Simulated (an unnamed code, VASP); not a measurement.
**CdSe in VASP and in the unnamed code**

File INCAR:

```
SYSTEM = CdSe
PREC = Accurate
ENCUT = 520
EDIFF = 1E-6
ISMEAR = 0
SIGMA = 0.1
LREAL = .False.
LASPH = .True.
NELM = 80
ALGO = Normal
ISIF = 2
LWAVE = .False.
LCHARG = .True.
LELF = .True.
LVHAR = .True.
NBANDS = 26
```

Contents of KPOINTS:

```
regular mesh
0
Gamma
  6 6 4
  0 0 0
```

The input POSCAR:

```
CdSe
1.0
    4.3460853800      0.0000000000      0.0000000000
   -2.1730426900      3.7638203500      0.0000000000
    0.0000000000      0.0000000000      7.0898398800
Cd Se
2 2
Direct
    0.6666666700      0.3333333300      0.4999533600
    0.3333333300      0.6666666700      0.9999533600
    0.6666666700      0.3333333300      0.8759066400
    0.3333333300      0.6666666700      0.3759066400
```

Input for the unnamed code:

```yaml
crystal:
  lattice:
    - [4.34608538, 0.0, 0.0]
    - [-2.17304269, 3.76382035, 0.0]
    - [0.0, 0.0, 7.08983988]
  atoms:
    - { symbol: Cd, position: [0.66666667, 0.33333333, 0.49995336] }
    - { symbol: Cd, position: [0.33333333, 0.66666667, 0.99995336] }
    - { symbol: Se, position: [0.66666667, 0.33333333, 0.87590664] }
    - { symbol: Se, position: [0.33333333, 0.66666667, 0.37590664] }
basis:
  ecutwfc: 420
kpoints:
  mp_grid: { grid: [6, 6, 4] }
hamiltonian:
  xc: lda
  pseudopotentials: { kind: paw, paw: { folder: soft_1 } }
scf:
  occupations: { method: gaussian, width: 0.1 }
output:
  forces: true
  stress: true
  eigenvalues: true
```

Alike in both runs: task single point; functional LDA; k mesh 6 × 6 × 4; occupations gaussian, width 0.1 eV; no spin polarisation.

```csv
,VASP,unnamed code
version,VASP 6.6.1,unnamed code
potentials or method,"VASP PAW LDA potentials, release 64 (Cd, Se)","scalar-relativistic, plane waves, PAW"
plane-wave cutoff (eV),520,420
valence electrons in the cell,36,72
```

```tsv
	VASP	unnamed code	unnamed code less VASP
gap on the k mesh at the Fermi level (eV)	0.35	0.32	-0.029
least direct gap on the mesh (eV)	0.35	0.32	-0.029
pressure (GPa)	-2.9	-3.3	-0.37
```

The unnamed code warns that its potentials were made for another functional, while VASP's fit it. LDA's correlation is that of Perdew and Zunger in VASP and of Perdew and Wang (1992) in the unnamed code. VASP's potentials hold 36 valence electrons a cell and the unnamed code's 72, so a difference there can come from the potentials and not from the codes.

Run times:

- unnamed code: 9.8 s of wall time on 2 threads of an AMD EPYC (Zen 3), started by `dft run input.yaml --threads 2 --pin off --max-ram 6144MiB --backend cpu --events-out ev --progress --plain --runs-dir out`.

Each run was timed once on a shared host, so it is rough. A time includes anything else that the run computed. The unnamed code was a development build.
